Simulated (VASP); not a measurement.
# Y12Cl11 (a cell with a defect) in VASP: a series of runs

The runs below take Y12Cl11 (a cell with a defect) through single point, with PBE.

All numbers are computed with VASP 6.6.1; they aren't measurements. Logs are shortened: lines on timing, memory, paths and dates and some standing lists are left out, and cuts for length are marked.

## (1) The cell of the first run

The cell holds a defect, 23 atoms: a = 7.500 Å, b = 11.250 Å, c = 9.422 Å, α = 101.48°, β = 90.00°, γ = 120.00°.

## (2) Single point, PBE

INCAR

```
PREC = Accurate
ENCUT = 400
EDIFF = 1E-6
ISMEAR = 1
SIGMA = 0.15
LREAL = False
LASPH = True
NELM = 120
ALGO = Normal
ISIF = 2
LWAVE = False
LCHARG = True
GGA = PE
LELF = True
LVHAR = True
NBANDS = 122
GGA_COMPAT = False
```

KPOINTS

```
regular mesh
0
Gamma
  2 2 2
```

POSCAR

```
Y12Cl11
1.0
    7.5003118900      0.0000000000      0.0000000000
   -5.6252339200      9.7431909500     -0.0000019500
    0.0000000000     -2.1651517100      9.1697544300
Cl Y
11 12
Direct
    0.2089697928      0.2610799200      0.1585600269
    0.2983334115      0.0720972033      0.8441989586
    0.2059436210      0.5988309886      0.1589489859
   -0.0523743868      0.3654620933      0.8358536503
    0.2099314923      0.9353167784      0.1672991175
    0.3045711490      0.7379087998      0.8346756173
    0.6830913698      0.2573697989      0.1573848583
    0.8027046616      0.0567530741      0.8495571141
    0.6994250161      0.5951544082      0.1521071443
    0.6913365975      0.9208635901      0.1604320821
    0.8120063286      0.7367753555      0.8411147207
    0.1076237260      0.1450836576      0.6627040374
    0.3975646877      0.1962060903      0.3671268853
    0.1254697107      0.4935963557      0.6322229245
    0.4017743656      0.5262879898      0.3460008717
    0.1103989133      0.8110694323      0.6439079287
    0.3948648160      0.8583773303      0.3575205529
    0.5992579130      0.1420979574      0.6698198217
    0.8942119305      0.1889573642      0.3251918458
    0.6205153990      0.4868050048      0.6507258177
    0.8960200478      0.5259092973      0.3410115341
    0.6150363062      0.8123831266      0.6527967166
    0.9058908794      0.8633644756      0.3508234281
```

Potentials or basis: VASP PAW PBE potentials, release 64 (Cl, Y_sv).

Run with:

```sh
$ cat potpaw_PBE.64/Cl/POTCAR potpaw_PBE.64/Y_sv/POTCAR > POTCAR
$ mpirun -np 1 vasp_std > vasp.out
```

OUTCAR:

```text
PREC = Accurate
   ENCUT = 400
   EDIFF = 1E-6
   ISMEAR = 1
   LREAL = False
   LASPH = True
   NELM = 120
   ISIF = 2
   GGA = PE

 ion  position               nearest neighbor table
   1  0.209  0.261  0.159-  19 2.70  15 2.77  13 2.83
   2  0.298  0.072  0.844-  18 2.67  12 2.72  16 2.80
   3  0.206  0.599  0.159-  21 2.77  15 2.78  17 2.78
   4  0.948  0.365  0.836-  14 2.59  18 2.73  12 3.41
   5  0.210  0.935  0.167-  23 2.75  17 2.78  13 2.79
   6  0.305  0.738  0.835-  14 2.69  22 2.77  16 2.80
   7  0.683  0.257  0.157-  19 2.70  21 2.79  13 2.83
   8  0.803  0.057  0.850-  22 2.66  12 2.78  18 2.87
   9  0.699  0.595  0.152-  21 2.77  15 2.78  23 2.84
  10  0.691  0.921  0.160-  19 2.71  23 2.78  17 2.80
  11  0.812  0.737  0.841-  20 2.67  16 2.81  22 2.81
  12  0.108  0.145  0.663-   2 2.72   8 2.78   4 3.41  13 3.49  23 3.53  22 3.70  18 3.71  16 3.74
                            19 3.79  18 3.80  20 3.87  14 3.92
  13  0.398  0.196  0.367-   5 2.79   1 2.83   7 2.83  20 3.42  12 3.49  18 3.52  23 3.69  15 3.74
                            19 3.75  17 3.77  21 3.78  19 3.79
  14  0.125  0.494  0.632-   4 2.59   6 2.69  15 3.37  21 3.41  22 3.60  16 3.61  19 3.64  20 3.75
                            20 3.76  12 3.92  18 4.04
[... 4 lines left out ...]
  17  0.395  0.858  0.358-   5 2.78   3 2.78  10 2.80  16 3.40  22 3.49  18 3.54  23 3.70  21 3.71
                            15 3.74  13 3.77  19 3.80  23 3.81
  18  0.599  0.142  0.670-   2 2.67   4 2.73   8 2.87  13 3.52  17 3.54  16 3.65  12 3.71  22 3.74
                            12 3.80  20 3.84  19 3.90  14 4.04
  19  0.894  0.189  0.325-   1 2.70   7 2.70  10 2.71  14 3.64  13 3.75  21 3.76  23 3.76  15 3.77
                            13 3.79  12 3.79  17 3.80  18 3.90
  20  0.621  0.487  0.651-  11 2.67  13 3.42  15 3.52  21 3.55  16 3.67  22 3.68  14 3.75  14 3.76
                            18 3.84  12 3.87
  21  0.896  0.526  0.341-   9 2.77   3 2.77   7 2.79  14 3.41  16 3.50  20 3.55  15 3.71  17 3.71
                            23 3.74  19 3.76  13 3.78  15 3.79
  22  0.615  0.812  0.653-   8 2.66   6 2.77  11 2.81  17 3.49  15 3.52  23 3.55  14 3.60  20 3.68
                            12 3.70  16 3.72  18 3.74  16 3.78
  23  0.906  0.863  0.351-   5 2.75  10 2.78   9 2.84  16 3.45  12 3.53  22 3.55  13 3.69  17 3.70
                            21 3.74  19 3.76  15 3.78  17 3.81

  LATTYP: Found a triclinic cell.
 ALAT       =     9.4219041724
 B/A-ratio  =     1.6075575106
 C/A-ratio  =     1.3966190210
 COS(alpha) =     0.0220276647
 COS(beta)  =     0.5458638440
 COS(gamma) =     0.7698860939

  Lattice vectors:

 A1 = (   0.0000000000,   2.1651517100,  -9.1697544300)
 A2 = (   1.8750779700,  11.9083426600,  -9.1697563800)
 A3 = (   5.6252339200,  -7.5780392400,  -9.1697524800)

Analysis of symmetry for initial positions (statically):
=====================================================================
 Subroutine PRICEL returns:
 Original cell was already a primitive cell.

 Routine SETGRP: Setting up the symmetry group for a
 triclinic supercell.

 Subroutine GETGRP returns: Found  1 space group operations
 (whereof  1 operations were pure point group operations)
 out of a pool of  2 trial point group operations.

The static configuration has the point symmetry C_1 .

Analysis of symmetry for dynamics (positions and initial velocities):
=====================================================================
 Subroutine PRICEL returns:
 Original cell was already a primitive cell.

 Routine SETGRP: Setting up the symmetry group for a
 triclinic supercell.

 Subroutine GETGRP returns: Found  1 space group operations
 (whereof  1 operations were pure point group operations)
 out of a pool of  2 trial point group operations.

The dynamic configuration has the point symmetry C_1 .

 Subroutine INISYM returns: Found  1 space group operations
 (whereof  1 operations are pure point group operations),
 and found     1 'primitive' translations

----------------------------------------------------------------------------------------

                                     Primitive cell

  volume of cell :     670.0978

[... 39 lines left out ...]
                 5           5
                 6           6
[... 15 lines left out ...]
                22          22
                23          23

----------------------------------------------------------------------------------------

 KPOINTS: regular mesh

Automatic generation of k-mesh.
 Grid dimensions read from file:
 generate k-points for:    2    2    2

 Generating k-lattice:

  Cartesian coordinates                     Fractional coordinates (reciprocal lattice)
     0.066663894  0.038488419  0.009087841     0.500000000 -0.000000000  0.000000000
     0.000000000  0.051317892  0.012117121     0.000000000  0.500000000 -0.000000000
     0.000000000  0.000000011  0.054527090     0.000000000  0.000000000  0.500000000

  Length of vectors
     0.077511432  0.052729031  0.054527090

  Shift w.r.t. Gamma in fractional coordinates (k-lattice)
     0.000000000  0.000000000  0.000000000

 Subroutine IBZKPT returns following result:
 ===========================================

 Found      8 irreducible k-points:

 Following reciprocal coordinates:
            Coordinates               Weight
  0.000000  0.000000  0.000000      1.000000
  0.500000  0.000000  0.000000      1.000000
  0.000000  0.500000  0.000000      1.000000
  0.500000  0.500000  0.000000      1.000000
  0.000000  0.000000  0.500000      1.000000
  0.500000  0.000000  0.500000      1.000000
  0.000000  0.500000  0.500000      1.000000
  0.500000  0.500000  0.500000      1.000000
   k-points           NKPTS =      8   k-points in BZ     NKDIM =      8   number of bands    NBANDS=    122
   number of dos      NEDOS =    301   number of ions     NIONS =     23
   total plane-waves  NPLWV = 256000
   dimension x,y,z NGX =    50 NGY =   80 NGZ =   64
   dimension x,y,z NGXF=   100 NGYF=  160 NGZF=  128
   ions per type =              11  12
   NGX,Y,Z   is equivalent  to a cutoff of  11.08, 11.82, 11.29 a.u.
   NGXF,Y,Z  is equivalent  to a cutoff of  22.17, 23.64, 22.59 a.u.
 SYSTEM =  unknown system
   PREC   = accura    normal or accurate (medium, high low for compatibility)
   ISTART =      0    job   : 0-new  1-cont  2-samecut
   ICHARG =      2    charge: 1-file 2-atom 10-const
   ISPIN  =      1    spin polarized calculation?
   LNONCOLLINEAR =      F non collinear calculations
   LSORBIT =      F    spin-orbit coupling
   LASPH  =      T    aspherical Exc in radial PAW
   ENCUT  =  400.0 eV  29.40 Ry    5.42 a.u.  12.23 18.35 15.36*2*pi/ulx,y,z
   NELM   =    120;   NELMIN=  2; NELMDL= -5     # of ELM steps
   EDIFF  = 0.1E-05   stopping-criterion for ELM
   LREAL  =      F    real-space projection
   EDIFFG = 0.1E-04   stopping-criterion for IOM
   NSW    =      0    number of steps for IOM
   IBRION =     -1    ionic relax: 0-MD 1-quasi-New 2-CG
   NFREE  =      0    steps in history (QN), initial steepest desc. (CG)
   ISIF   =      2    stress and relaxation
   ISYM   =      2    0-nonsym 1-usesym 2-fastsym
   POTIM  = 0.5000    time-step for ionic-motion
   TEBEG  =    0.0;   TEEND  =   0.0 temperature during run
   PSTRESS=    0.0 pullay stress
   NELECT =     209.0000    total number of electrons
   NUPDOWN=      -1.0000    fix difference up-down
   EMIN   =  10.00;   EMAX   =-10.00  energy-range for DOS
   EFERMI =   0.00;   METHOD = LEGACY
   ISMEAR =     1;   SIGMA  =   0.15  broadening in eV -4-tet -1-fermi 0-gaus
   EFERMI_NEDOS =   21; number of points for ismear=-14 and -15
   IALGO  =     38    algorithm
   IMIX   =      4    mixing-type and parameters
     AMIX     =   0.40;   BMIX     =  1.00
     AMIX_MAG =   1.60;   BMIX_MAG =  1.00
  volume/ion in A,a.u.               =      29.13       196.61
  Fermi-wavevector in a.u.,A,eV,Ry     =   1.110225  2.098020 16.770523  1.232599
  Thomas-Fermi vector in A             =   2.246774
   LORBIT       =      0    0 simple, 1 ext, 2 COOP (PROOUT), +10 PAW based schemes
   GGA     = PE    functional components
   LHFCALC =     F    Hartree Fock is set to
   AEXX    =    0.0000 exact exchange contribution
   IVDW    =     0    specifies the selected vdW correction
   LEPSILON=     F    determine dielectric tensor
   LRPA    =     F    only Hartree local field effects (RPA)
 non-spin polarized calculation
 Methfessel and Paxton  Order N= 1 SIGMA  =   0.15
  energy-cutoff  :      400.00
  volume of cell :      670.10
 maximum number of plane-waves:     12194
 NGX is ok and might be reduce to    50
   NGX = 25   NGY = 37   NGZ = 31

 number of electron     209.0000009 magnetization

 Free energy of the ion-electron system (eV)
  ---------------------------------------------------
  ext. energy  EPLUGINS =         0.00000000
  ---------------------------------------------------
  free energy    TOTEN  =      -128.69704172 eV

  energy without entropy =     -128.65374627  energy(sigma->0) =     -128.68260990

 E-fermi :   3.2107     XC(G=0):  -8.8209

 val. band max:        3.2090018377   @ k =   0.0000   0.5000   0.0000
 cond. band min:       3.2236165862   @ k =   0.5000   0.5000   0.5000
 fundamental gap:      0.0146147485
 Fermi energy:         3.2107462297

 k-point     1 :       0.0000    0.0000    0.0000
  band No.  band energies     occupation
      1     -40.1143      2.00000
      2     -39.9794      2.00000
      3     -39.9212      2.00000
      4     -39.7911      2.00000
      5     -39.6532      2.00000
      6     -39.6361      2.00000
[... 941 lines left out ...]
    115       5.0118     -0.00000
    116       5.0712     -0.00000
 [bands above 116 left out]

------------------------ aborting loop because EDIFF is reached ----------------------------------------

  FORCE on cell =-STRESS in cart. coord.  units (eV):
  Direction    XX          YY          ZZ          XY          YZ          ZX
  --------------------------------------------------------------------------------------
  -------------------------------------------------------------------------------------
  Total        0.4530526      4.5311147      7.2672938      0.5789127     -0.2545127      0.1134064
  in kB        1.0832308     10.8337153     17.3758107      1.3841573     -0.6085297      0.2711502
  external PRESSURE =       9.7642523 kB  Pullay stress =       0.0000000 kB

 VOLUME and BASIS-vectors are now :
 -----------------------------------------------------------------------------
  energy-cutoff  :      400.00
  volume of cell :      670.10
      direct lattice vectors                 reciprocal lattice vectors
     7.500311890  0.000000000  0.000000000     0.133327789  0.076976838  0.018175681
    -5.625233920  9.743190950 -0.000001950     0.000000000  0.102635785  0.024234242
     0.000000000 -2.165151710  9.169754430     0.000000000  0.000000022  0.109054180

 POSITION                                       TOTAL-FORCE (eV/Angst)
 -----------------------------------------------------------------------------------
      0.09870      2.20045      1.45396        -0.007055     -0.003706      0.000333
      1.83203     -1.12536      7.74110        -0.000506     -0.001318      0.000668
     -1.82392      5.49038      1.45752        -0.001677     -0.000925      0.005597
      5.05168      1.75102      7.66457        -0.001447      0.005612     -0.004969
     -3.68682      8.75074      1.53409        -0.000703     -0.001734      0.005751
     -1.86653      5.38239      7.65377         0.002462      0.005116     -0.003459
[... 15 lines left out ...]
      0.04312      6.50180      5.98598        -0.009951     -0.016711      0.003582
      1.93784      7.65234      3.21696         0.009167      0.015390     -0.004530
 -----------------------------------------------------------------------------------
    total drift:                               -0.000103      0.000108     -0.000214

  FREE ENERGIE OF THE ION-ELECTRON SYSTEM (eV)
  ---------------------------------------------------
  free  energy   TOTEN  =      -128.6970417154 eV

  energy  without entropy=     -128.6537462741  energy(sigma->0) =     -128.68260990
```

Run time: 44 min. Hardware: 1 thread of Intel Xeon 8259CL, shared host; peak memory 0.75 GiB.

Results:

```yaml
Free_energy: -128.6970 eV
Pressure: 1.0 GPa
Largest_force: 0.022 eV/Å
Band_gap_on_the_k_mesh: zero (an odd number of electrons rules out a gap without spin polarisation)
```

Forces on the atoms (eV/Å):
```
Cl  -0.007 -0.004  0.000
Cl  -0.001 -0.001  0.001
Cl  -0.002 -0.001  0.006
Cl  -0.001  0.006 -0.005
Cl  -0.001 -0.002  0.006
Cl   0.002  0.005 -0.003
Cl   0.002 -0.001  0.001
Cl  -0.001  0.000  0.004
Cl  -0.001 -0.001  0.006
Cl  -0.007 -0.001  0.007
Cl  -0.002 -0.012 -0.005
Y    0.008  0.008 -0.004
Y   -0.002 -0.005  0.001
Y    0.004 -0.002 -0.001
Y    0.011  0.001  0.019
Y    0.009  0.011 -0.016
Y   -0.005  0.000 -0.001
Y   -0.002  0.001  0.013
Y    0.015 -0.001 -0.014
Y   -0.008  0.006  0.001
Y   -0.012 -0.006 -0.015
Y   -0.010 -0.017  0.004
Y    0.009  0.015 -0.005
```

Caveat: the k points lie up to 0.43 Å⁻¹ apart, too coarse for converged energies and pressures of a metal; an odd number of electrons without spin polarisation forces a metal; a magnetic or distorted state may lie lower.

## (3) Single point, PBE

INCAR

```
ALGO = Normal
EDIFF = 1E-6
ENCUT = 400
GGA = PE
GGA_COMPAT = F
ISIF = 2
ISMEAR = 1
LASPH = T
LCHARG = T
LELF = T
LREAL = F
LVHAR = T
LWAVE = F
NBANDS = 122
NELM = 120
PREC = Accurate
SIGMA = 0.15
```

KPOINTS

```
k-points
0
Gamma
  2 2 2
```

POSCAR

```
Y12Cl11
1.0
    7.5003118900      0.0000000000      0.0000000000
   -5.6252339200      9.7431909500     -0.0000019500
    0.0000000000     -2.1651517100      9.1697544300
Cl Y
11 12
Direct
    0.2008652491      0.2607998240      0.1599252761
    0.3019459207      0.0759192570      0.8396403859
    0.1980646994      0.5927291322      0.1615831882
    0.2991277737      0.4082377072      0.8405068920
    0.2000826590      0.9258282269      0.1604230317
    0.2968750020      0.7368635983      0.8395826187
    0.6905311435      0.2581924533      0.1546526152
    0.8114907062      0.0791937542      0.8417317185
    0.6881428469      0.5863956991      0.1570999697
    0.6856173805      0.9217382361      0.1576266637
    0.8085876365      0.7415011578      0.8427221803
    0.1084322933      0.1435104797      0.6433660056
    0.3885177557      0.1878167837      0.3514191564
    0.1175008486      0.4808221401      0.6476437273
    0.3907255910      0.5227593799      0.3581381644
    0.1100878497      0.8119351610      0.6486239766
    0.3912240484      0.8568648789      0.3568614292
    0.6020042533      0.1391797514      0.6596548814
    0.8950416914      0.1873825791      0.3392992025
    0.6005015415      0.4818295364      0.6586915697
    0.8945653820      0.5217552572      0.3426818070
    0.6059907862      0.8118174220      0.6558765154
    0.8922813162      0.8544295639      0.3403513900
```

Potentials or basis: VASP PAW PBE potentials, release 64 (Cl, Y_sv).

Run with:

```sh
$ cat potpaw_PBE.64/Cl/POTCAR potpaw_PBE.64/Y_sv/POTCAR > POTCAR
$ mpirun -np 1 vasp_std > vasp.out
```

It took 28 min on 1 thread of Intel Xeon 8259CL, shared host; peak memory 0.72 GiB.

Results (log left out):

| Quantity | Value |
| --- | --- |
| Free energy | -129.1054 eV |
| Pressure | 0.6 GPa |
| Largest force | 0.024 eV/Å |
| Band gap on the k mesh | zero (an odd number of electrons rules out a gap without spin polarisation) |

Forces on the atoms (eV/Å):
```
Cl   0.001 -0.002  0.005
Cl   0.001 -0.001  0.001
Cl   0.000 -0.002  0.008
Cl   0.000  0.002  0.002
Cl   0.002 -0.002  0.000
Cl   0.001  0.005  0.004
Cl   0.002  0.001 -0.002
Cl  -0.004 -0.004  0.000
Cl   0.000  0.003  0.001
Cl  -0.003  0.001 -0.002
Cl  -0.004  0.000  0.000
Y    0.003  0.005 -0.014
Y   -0.016 -0.004  0.018
Y   -0.003  0.001 -0.022
Y   -0.004 -0.005 -0.007
Y   -0.004  0.000 -0.001
Y    0.001 -0.007 -0.009
Y   -0.004  0.008  0.003
Y    0.012  0.002  0.009
Y   -0.001 -0.006 -0.006
Y    0.009 -0.001 -0.002
Y    0.007  0.000  0.001
Y    0.006  0.005  0.012
```

Stress tensor (GPa, compression positive):
```
 0.04 -0.07 -0.01
-0.07  0.18  0.02
-0.01  0.02  1.63
```

Levels at points of the mesh, in eV from the Fermi level:
```
           k point  band 100  band 101  band 102  band 103  band 104  band 105  band 106  band 107  band 108  band 109
(0.00, 0.00, 0.00)     -0.26     -0.19     -0.14     -0.10     -0.09     -0.02      0.04      0.06      0.26      0.29
(0.50, 0.00, 0.00)     -0.19     -0.13     -0.12     -0.09     -0.04      0.01      0.04      0.32      0.38      0.53
(0.00, 0.50, 0.00)     -0.34     -0.19     -0.18     -0.12     -0.09     -0.06     -0.01      0.06      0.07      0.83
(0.50, 0.50, 0.00)     -0.19     -0.14     -0.06     -0.01      0.00      0.06      0.12      0.15      0.20      0.58
(0.00, 0.00, 0.50)     -0.21     -0.16     -0.13     -0.08     -0.07     -0.03      0.03      0.05      0.23      0.25
(0.50, 0.00, 0.50)     -0.17     -0.12     -0.09     -0.05     -0.04      0.02      0.05      0.34      0.42      0.52
(0.00, 0.50, 0.50)     -0.33     -0.22     -0.18     -0.10     -0.08     -0.04     -0.01      0.04      0.06      0.82
(0.50, 0.50, 0.50)     -0.18     -0.13     -0.06     -0.01      0.00      0.06      0.13      0.17      0.22      0.56
```

Caveat: the k points lie up to 0.43 Å⁻¹ apart, too coarse for converged energies and pressures of a metal; an odd number of electrons without spin polarisation forces a metal; a magnetic or distorted state may lie lower.
